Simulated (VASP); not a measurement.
Write the native input for VASP 6.6.1 that does the following.

```
Task                   : single point
Functional             : PBEsol
Potentials or basis    : VASP PAW PBE potentials, release 64 (Li_sv, H, F)
Cutoff                 : 520 eV
k mesh                 : 9 × 9 × 9
Occupations            : gaussian, width 0.05 eV
Spin                   : no spin polarisation
Dipole correction      : no
Further INCAR settings : ALGO = Fast; EDIFF = 1e-06; NBANDS = 17
```

The structure of LiHF2 lies in POSCAR:

```
LiHF2
1.0
    1.6715629541      0.8469633691      4.4354169052
   -1.2624042207      0.8469633691      4.2979605430
    0.2045793667     -1.6939267382      4.3666887241
Li H F
1 1 2
Direct
    0.0000000000      0.0000000000      0.0000000000
    0.5000000000      0.5000000000      0.5000000000
    0.4133018800      0.4133018800      0.4133018800
    0.5866981200      0.5866981200      0.5866981200
```

This cell differs from its parent crystal: strain +0.0937 x Voigt [0, 0, 0, 0, 1, 0].

The input as run:

INCAR

```
SYSTEM = LiHF2
PREC     = Accurate       ! precision mode
ENCUT    = 520            ! plane-wave cutoff, eV
EDIFF    = 1E-6           ! SCF threshold, eV
ISMEAR   = 0              ! smearing method
SIGMA    = 0.05           ! smearing width, eV
LREAL    = .FALSE.        ! projectors in reciprocal space
LASPH    = .TRUE.         ! aspherical terms in the spheres
NELM     = 100            ! most SCF steps
ALGO     = Fast           ! electronic algorithm
ISIF     = 2              ! what is computed and relaxed
LWAVE    = .FALSE.        ! write WAVECAR
LCHARG   = .FALSE.        ! write CHGCAR
GGA      = PS             ! functional
NBANDS   = 17             ! bands
```

KPOINTS

```
Automatic mesh
0
G
  9 9 9
  0 0 0
```

Potentials or basis: VASP PAW PBE potentials, release 64 (Li_sv, H, F).

Command:

```bash
$ cat potpaw_PBE.64/Li_sv/POTCAR potpaw_PBE.64/H/POTCAR potpaw_PBE.64/F/POTCAR > POTCAR
$ mpirun -np 1 vasp_std > vasp.out
```

Results of the run:

```yaml
Largest_force: 0.205 eV/Å
Band_gap_on_the_k_mesh: 8.18 eV (least direct gap 8.48 eV)
```

Caveat: the cell differs from its parent crystal (strain +0.0937 x Voigt [0, 0, 0, 0, 1, 0]); the PAW data sets were made with another functional, which shifts forces and pressure a little; an odd mesh through Γ misses points on the zone boundary, where band edges can lie.

Wall time 3.1 min on 1 thread of Intel(R) Xeon(R) 6975P-C (Granite Rapids), with other jobs on the host, peak memory 0.33 GiB.
